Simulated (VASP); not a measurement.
# HW18Se36 (a cell with a defect) in VASP: notebook

Runs on HW18Se36 (a cell with a defect). Level: PBE. Tasks: single point.

Everything below comes from runs of VASP 6.6.1. Logs are shortened: lines on timing, memory, paths and dates and some standing lists are left out, and cuts for length are marked.

## 1. The cell of the first run

The cell holds a defect, 55 atoms: a = 9.750 Å, b = 9.750 Å, c = 12.826 Å, α = 90.00°, β = 90.00°, γ = 120.00°.

## 2. Single point, PBE

INCAR

```
PREC = Accurate
ENCUT = 520
EDIFF = 1E-6
ISMEAR = -1
SIGMA = 0.01
LREAL = Auto
LASPH = T
NELM = 80
ALGO = Normal
ISIF = 2
LWAVE = F
LCHARG = F
GGA = PE
NBANDS = 268
NELECT = 468.0
```

KPOINTS

```
regular mesh
0
Gamma
  1 1 1
```

POSCAR

```
HW18Se36
1.0
    9.7497821400      0.0000000862      0.0000000000
   -4.8748911446      8.4435589769      0.0000000000
    0.0000000000      0.0000000000     12.8261208300
W Se H
18 36 1
Direct
    0.2177048792      0.1103085248      0.7488723903
    0.1168851593      0.2269047125      0.2496702352
    0.2177064046      0.4441716065      0.7488897938
    0.1143661719      0.5581847930      0.2490294109
    0.2168240348      0.7768068592      0.7484840892
    0.1143539654      0.8930822696      0.2490206731
    0.5516530933      0.1109584269      0.7489017830
    0.4470073222      0.2208623403      0.2508308476
    0.5492124738      0.4430009770      0.7492118143
    0.4469490916      0.5630341742      0.2508417561
    0.5516491636      0.7774792068      0.7489121574
    0.4486737364      0.8928151923      0.2494385893
    0.8845351461      0.1106516210      0.7486060335
    0.7805735905      0.2260311302      0.2489611848
    0.8842098954      0.4423309754      0.7476414699
    0.7863527095      0.5616341992      0.2481481830
    0.8842117333      0.7786578627      0.7476306463
    0.7805800314      0.8914406072      0.2489492079
    0.1070091588      0.2218891901      0.8796054633
    0.2245773851      0.1131626788      0.3809463854
    0.1071102203      0.2219398863      0.6180239968
    0.2269431004      0.1152235557      0.1185030793
    0.1057007025      0.5546853173      0.8791983034
    0.2245220479      0.4483040032      0.3809510221
    0.1070777967      0.5548986631      0.6176221967
    0.2269229417      0.4486381126      0.1184929513
    0.1057196765      0.8878140623      0.8791916412
    0.2251490372      0.7810511880      0.3797856681
    0.1071057865      0.8889792677      0.6176092254
    0.2254657376      0.7812003776      0.1184790655
    0.4398604447      0.2213809079      0.8798497943
    0.5598154544      0.1125959873      0.3811917741
    0.4393812051      0.2207783581      0.6183874447
    0.5587849395      0.1143944603      0.1180433676
    0.4398605302      0.5552685425      0.8798825524
    0.5628814599      0.4499041457      0.3753813886
    0.4393873693      0.5554030750      0.6183908645
    0.5581092451      0.4475278709      0.1217848625
    0.4395737746      0.8881810485      0.8793217542
    0.5598232952      0.7841717151      0.3811696246
    0.4399530535      0.8883704884      0.6183260279
    0.5587536388      0.7812829904      0.1180531556
    0.7737927375      0.2220945170      0.8794621235
    0.8927577864      0.1148049684      0.3793721841
    0.7730813456      0.2202849233      0.6174208691
    0.8933475565      0.1151042197      0.1189005350
    0.7736820879      0.5552398994      0.8780219678
    0.8933213934      0.4477350738      0.3798174172
    0.7709025354      0.5538416043      0.6180820235
    0.8930897514      0.4475941478      0.1173673557
    0.7737963330      0.8884678375      0.8794772301
    0.8933230802      0.7825009511      0.3798170906
    0.7730757007      0.8895725006      0.6174075213
    0.8930745367      0.7823877510      0.1173431685
    0.6436520962      0.4903404568      0.4891649217
```

Potentials or basis: VASP PAW PBE potentials, release 64 (W_sv, Se, H).

Command:

```
cat potpaw_PBE.64/W_sv/POTCAR potpaw_PBE.64/Se/POTCAR potpaw_PBE.64/H/POTCAR > POTCAR
mpirun -np 1 vasp_gam > vasp.out
```

OUTCAR:

```text
PREC = Accurate
   ENCUT = 520
   EDIFF = 1E-6
   ISMEAR = -1
   LREAL = Auto
   LASPH = T
   NELM = 80
   ISIF = 2
   GGA = PE
   NELECT = 468.0

 ion  position               nearest neighbor table
   1  0.218  0.110  0.749-  33 2.51  27 2.51  29 2.52  19 2.52  21 2.52  31 2.52   9 3.24  17 3.24
                             5 3.25  13 3.25   7 3.25   3 3.26
   2  0.117  0.227  0.250-  24 2.52  20 2.52  22 2.52  26 2.52  44 2.52  46 2.53   4 3.24   6 3.24
                            10 3.25   8 3.25  14 3.27  18 3.27
   3  0.218  0.444  0.749-  37 2.51  23 2.51  25 2.52  19 2.52  21 2.52  35 2.52   9 3.24  15 3.24
                             5 3.25  13 3.25  11 3.25   1 3.26
   4  0.114  0.558  0.249-  48 2.51  24 2.51  26 2.51  50 2.52  30 2.52  28 2.52  16 3.22  10 3.22
                             2 3.24  14 3.25  12 3.26   6 3.27
   5  0.217  0.777  0.748-  27 2.52  25 2.52  29 2.52  23 2.52  41 2.52  39 2.52   1 3.25   3 3.25
                            17 3.25  15 3.25  11 3.26   7 3.26
   6  0.114  0.893  0.249-  52 2.51  20 2.51  22 2.51  54 2.52  30 2.52  28 2.52  16 3.21   8 3.22
                             2 3.24  18 3.25  12 3.26   4 3.27
   7  0.552  0.111  0.749-  33 2.51  43 2.51  39 2.52  41 2.52  45 2.52  31 2.52  15 3.24  13 3.25
                             9 3.25  11 3.25   1 3.25   5 3.26
   8  0.447  0.221  0.251-  32 2.51  36 2.51  34 2.51  20 2.51  22 2.52  38 2.53  12 3.21   6 3.22
                            14 3.23   2 3.25  16 3.32  10 3.34
   9  0.549  0.443  0.749-  31 2.51  35 2.51  47 2.51  49 2.52  33 2.52  37 2.52   3 3.24   1 3.24
[... 21 lines left out ...]
  21  0.107  0.222  0.618-  13 2.52   1 2.52   3 2.52
  22  0.227  0.115  0.119-   6 2.51   8 2.52   2 2.52
  23  0.106  0.555  0.879-   3 2.51   5 2.52  15 2.52
  24  0.225  0.448  0.381-  10 2.51   4 2.51   2 2.52
[... 9 lines left out ...]
  34  0.559  0.114  0.118-   8 2.51  14 2.52  12 2.52
  35  0.440  0.555  0.880-   9 2.51   3 2.52  11 2.52
  36  0.563  0.450  0.375-  55 1.61  16 2.49   8 2.51  10 2.51
  37  0.439  0.555  0.618-   3 2.51  11 2.51   9 2.52
  38  0.558  0.448  0.122-  16 2.52   8 2.53  10 2.53
  39  0.440  0.888  0.879-  11 2.52   7 2.52   5 2.52
  40  0.560  0.784  0.381-  10 2.51  12 2.51  18 2.52
  41  0.440  0.888  0.618-   5 2.52   7 2.52  11 2.52
  42  0.559  0.781  0.118-  10 2.51  18 2.52  12 2.52
[... 10 lines left out ...]
  53  0.773  0.890  0.617-  17 2.51  13 2.51  11 2.52
  54  0.893  0.782  0.117-  16 2.51   6 2.52  18 2.52
  55  0.644  0.490  0.489-  36 1.61

  LATTYP: Found a hexagonal cell.
 ALAT       =     9.7497821400
 C/A-ratio  =     1.3155289673

  Lattice vectors:

 A1 = (   9.7497821400,   0.0000000862,   0.0000000000)
 A2 = (  -4.8748911446,   8.4435589769,   0.0000000000)
 A3 = (   0.0000000000,   0.0000000000,  12.8261208300)

Analysis of symmetry for initial positions (statically):
=====================================================================
 Subroutine PRICEL returns:
 Original cell was already a primitive cell.

 Routine SETGRP: Setting up the symmetry group for a
 hexagonal supercell.

 Subroutine GETGRP returns: Found  1 space group operations
 (whereof  1 operations were pure point group operations)
 out of a pool of 24 trial point group operations.

The static configuration has the point symmetry C_1 .

Analysis of symmetry for dynamics (positions and initial velocities):
=====================================================================
 Subroutine PRICEL returns:
 Original cell was already a primitive cell.

 Routine SETGRP: Setting up the symmetry group for a
 hexagonal supercell.

 Subroutine GETGRP returns: Found  1 space group operations
 (whereof  1 operations were pure point group operations)
 out of a pool of 24 trial point group operations.

The dynamic configuration has the point symmetry C_1 .

 Subroutine INISYM returns: Found  1 space group operations
 (whereof  1 operations are pure point group operations),
 and found     1 'primitive' translations

----------------------------------------------------------------------------------------

                                     Primitive cell

  volume of cell :    1055.8830

  direct lattice vectors                    reciprocal lattice vectors
     9.749782140  0.000000086  0.000000000     0.102566394  0.059216736  0.000000000
    -4.874891145  8.443558977  0.000000000    -0.000000001  0.118433471  0.000000000
[... 120 lines left out ...]
----------------------------------------------------------------------------------------

 KPOINTS: regular mesh

Automatic generation of k-mesh.
 Grid dimensions read from file:
 generate k-points for:    1    1    1

 Generating k-lattice:

  Cartesian coordinates                     Fractional coordinates (reciprocal lattice)
     0.102566394  0.059216736  0.000000000     1.000000000  0.000000000  0.000000000
    -0.000000001  0.118433471  0.000000000     0.000000000  1.000000000  0.000000000
     0.000000000  0.000000000  0.077965896     0.000000000  0.000000000  1.000000000

  Length of vectors
     0.118433471  0.118433471  0.077965896

  Shift w.r.t. Gamma in fractional coordinates (k-lattice)
     0.000000000  0.000000000  0.000000000

 Subroutine IBZKPT returns following result:
 ===========================================

 Found      1 irreducible k-points:

 Following reciprocal coordinates:
            Coordinates               Weight
  0.000000  0.000000  0.000000      1.000000
   k-points           NKPTS =      1   k-points in BZ     NKDIM =      1   number of bands    NBANDS=    268
   number of dos      NEDOS =    301   number of ions     NIONS =     55
   total plane-waves  NPLWV = 614400
   dimension x,y,z NGX =    80 NGY =   80 NGZ =   96
   dimension x,y,z NGXF=   160 NGYF=  160 NGZF=  192
   ions per type =              18  36   1
   NGX,Y,Z   is equivalent  to a cutoff of  13.64, 13.64, 12.44 a.u.
   NGXF,Y,Z  is equivalent  to a cutoff of  27.28, 27.28, 24.89 a.u.
 SYSTEM =  unknown system
   PREC   = accura    normal or accurate (medium, high low for compatibility)
   ISTART =      0    job   : 0-new  1-cont  2-samecut
   ICHARG =      2    charge: 1-file 2-atom 10-const
   ISPIN  =      1    spin polarized calculation?
   LNONCOLLINEAR =      F non collinear calculations
   LSORBIT =      F    spin-orbit coupling
   LASPH  =      T    aspherical Exc in radial PAW
   ENCUT  =  520.0 eV  38.22 Ry    6.18 a.u.  18.13 18.13 23.85*2*pi/ulx,y,z
   NELM   =     80;   NELMIN=  2; NELMDL= -5     # of ELM steps
   EDIFF  = 0.1E-05   stopping-criterion for ELM
   LREAL  =      T    real-space projection
   EDIFFG = 0.1E-04   stopping-criterion for IOM
   NSW    =      0    number of steps for IOM
   IBRION =     -1    ionic relax: 0-MD 1-quasi-New 2-CG
   NFREE  =      0    steps in history (QN), initial steepest desc. (CG)
   ISIF   =      2    stress and relaxation
   ISYM   =      2    0-nonsym 1-usesym 2-fastsym
   POTIM  = 0.5000    time-step for ionic-motion
   TEBEG  =    0.0;   TEEND  =   0.0 temperature during run
   PSTRESS=    0.0 pullay stress
   NELECT =     468.0000    total number of electrons
   NUPDOWN=      -1.0000    fix difference up-down
   EMIN   =  10.00;   EMAX   =-10.00  energy-range for DOS
   EFERMI =   0.00;   METHOD = LEGACY
   ISMEAR =    -1;   SIGMA  =   0.01  broadening in eV -4-tet -1-fermi 0-gaus
   EFERMI_NEDOS =   21; number of points for ismear=-14 and -15
   IALGO  =     38    algorithm
   IMIX   =      4    mixing-type and parameters
     AMIX     =   0.40;   BMIX     =  1.00
     AMIX_MAG =   1.60;   BMIX_MAG =  1.00
  volume/ion in A,a.u.               =      19.20       129.55
  Fermi-wavevector in a.u.,A,eV,Ry     =   1.248202  2.358760 21.197987  1.558008
  Thomas-Fermi vector in A             =   2.382299
   LORBIT       =      0    0 simple, 1 ext, 2 COOP (PROOUT), +10 PAW based schemes
   GGA     = PE    functional components
   LHFCALC =     F    Hartree Fock is set to
   AEXX    =    0.0000 exact exchange contribution
   IVDW    =     0    specifies the selected vdW correction
   LEPSILON=     F    determine dielectric tensor
   LRPA    =     F    only Hartree local field effects (RPA)
 non-spin polarized calculation
  energy-cutoff  :      520.00
  volume of cell :     1055.88
 maximum number of plane-waves:     14202
 NGX is ok and might be reduce to    80

 number of electron     467.9999994 magnetization

 Free energy of the ion-electron system (eV)
  ---------------------------------------------------
  ext. energy  EPLUGINS =         0.00000000
  ---------------------------------------------------
  free energy    TOTEN  =      -394.16661992 eV

  energy without entropy =     -394.16661992  energy(sigma->0) =     -394.16661992

 E-fermi :   7.1364     XC(G=0): -10.9553

 val. band max:        6.6931022958   @ k =   0.0000   0.0000   0.0000
 cond. band min:       7.6450316789   @ k =   0.0000   0.0000   0.0000
 fundamental gap:      0.9519293831
 Fermi energy:         7.1364258547

 k-point     1 :       0.0000    0.0000    0.0000
  band No.  band energies     occupation
      1     -67.5829      2.00000
      2     -67.5806      2.00000
      3     -67.5105      2.00000
      4     -67.4930      2.00000
      5     -67.4901      2.00000
      6     -67.4810      2.00000
[... 238 lines left out ...]
    245       8.4549      0.00000
    246       8.4595      0.00000
 [bands above 246 left out]

------------------------ aborting loop because EDIFF is reached ----------------------------------------

  FORCE on cell =-STRESS in cart. coord.  units (eV):
  Direction    XX          YY          ZZ          XY          YZ          ZX
  --------------------------------------------------------------------------------------
  -------------------------------------------------------------------------------------
  Total       46.6015647     47.3461741     31.8109714     -0.6313590     -0.8450294     -1.4631111
  in kB       70.7123547     71.8422112     48.2693813     -0.9580125     -1.2822321     -2.2200978
  external PRESSURE =      63.6079824 kB  Pullay stress =       0.0000000 kB

 VOLUME and BASIS-vectors are now :
 -----------------------------------------------------------------------------
  energy-cutoff  :      520.00
  volume of cell :     1055.88
      direct lattice vectors                 reciprocal lattice vectors
     9.749782140  0.000000086  0.000000000     0.102566394  0.059216736  0.000000000
    -4.874891145  8.443558977  0.000000000    -0.000000001  0.118433471  0.000000000
     0.000000000  0.000000000 12.826120830     0.000000000  0.000000000  0.077965896

 POSITION                                       TOTAL-FORCE (eV/Angst)
 -----------------------------------------------------------------------------------
      1.58483      0.93140      9.60513        -0.000953      0.001342     -0.002150
      0.03347      1.91588      3.20230        -0.001731     -0.001178      0.002228
     -0.04270      3.75039      9.60535        -0.000477      0.000770     -0.005285
     -1.60604      4.71307      3.19408        -0.003390     -0.003009     -0.002855
     -1.67286      6.55901      9.60015        -0.002377     -0.001311     -0.003228
     -3.23875      7.54079      3.19397        -0.006450      0.003218     -0.001011
[... 47 lines left out ...]
      4.89323      6.60614      1.50506        -0.000462      0.002034     -0.040781
      3.88511      4.14022      6.27409         0.004292      0.002052      0.012656
 -----------------------------------------------------------------------------------
    total drift:                                0.018439     -0.012170      0.066511

  FREE ENERGIE OF THE ION-ELECTRON SYSTEM (eV)
  ---------------------------------------------------
  free  energy   TOTEN  =      -394.1666199200 eV

  energy  without entropy=     -394.1666199200  energy(sigma->0) =     -394.16661992
```

Run time: 20 min. Hardware: 1 thread of Intel Xeon 6975P-C (Granite Rapids), shared host; peak memory 1.2 GiB.

What came out:

```
Free energy   : -394.1666 eV
Largest force : 0.056 eV/Å
```

Forces on the atoms (eV/Å):
```
W   -0.001  0.001 -0.002
W   -0.002 -0.001  0.002
W    0.000  0.001 -0.005
W   -0.003 -0.003 -0.003
W   -0.002 -0.001 -0.003
W   -0.006  0.003 -0.001
W   -0.003  0.000  0.000
W   -0.001  0.000  0.004
W    0.000  0.002 -0.006
W    0.002  0.001  0.004
W   -0.001 -0.003 -0.002
W    0.004  0.001 -0.003
W    0.008  0.005 -0.001
W    0.000  0.001 -0.003
W   -0.004  0.002 -0.005
W   -0.002  0.000  0.003
W   -0.001 -0.001 -0.004
W    0.001 -0.003 -0.002
Se   0.002 -0.006  0.045
Se   0.007 -0.007  0.038
Se   0.000  0.002 -0.045
Se   0.004 -0.001 -0.048
Se  -0.002 -0.004  0.053
Se   0.000  0.011  0.040
Se   0.003  0.000 -0.040
Se   0.002  0.003 -0.048
Se  -0.003  0.002  0.056
Se   0.004  0.000  0.053
Se   0.001 -0.001 -0.041
Se   0.005 -0.002 -0.049
Se  -0.007  0.000  0.049
Se   0.000 -0.001  0.046
Se  -0.001  0.002 -0.049
Se   0.003  0.000 -0.048
Se  -0.002 -0.003  0.045
Se  -0.003 -0.001  0.023
Se   0.001 -0.002 -0.049
Se  -0.002  0.000 -0.053
Se  -0.005 -0.001  0.051
Se  -0.003  0.000  0.049
Se   0.001  0.000 -0.047
Se   0.000  0.004 -0.048
Se   0.001  0.006  0.054
Se  -0.002  0.000  0.046
Se  -0.003 -0.001 -0.048
Se  -0.002  0.001 -0.053
Se  -0.001 -0.001  0.056
Se  -0.003  0.002  0.046
Se   0.006 -0.004 -0.038
Se   0.002 -0.001 -0.043
Se   0.006 -0.002  0.052
Se   0.003 -0.004  0.048
Se   0.000 -0.002 -0.050
Se   0.000  0.002 -0.041
H    0.004  0.002  0.013
```

Levels at points of the mesh, in eV from the Fermi level:
```tsv
k point	band 230	band 231	band 232	band 233	band 234	band 235	band 236	band 237	band 238	band 239
(0.00, 0.00, 0.00)	-0.86	-0.85	-0.52	-0.52	-0.44	0.51	0.96	1.00	1.10	1.12
```

Caveat: the k points lie up to 0.74 Å⁻¹ apart; the cell carries a net charge on a neutralising background, which shifts energy and pressure; the cell is charged against a uniform background, so pressure and absolute levels hang on convention; spin-orbit coupling is left out, which moves the levels of the heavy elements.

(Continued in part 2 of 2.)
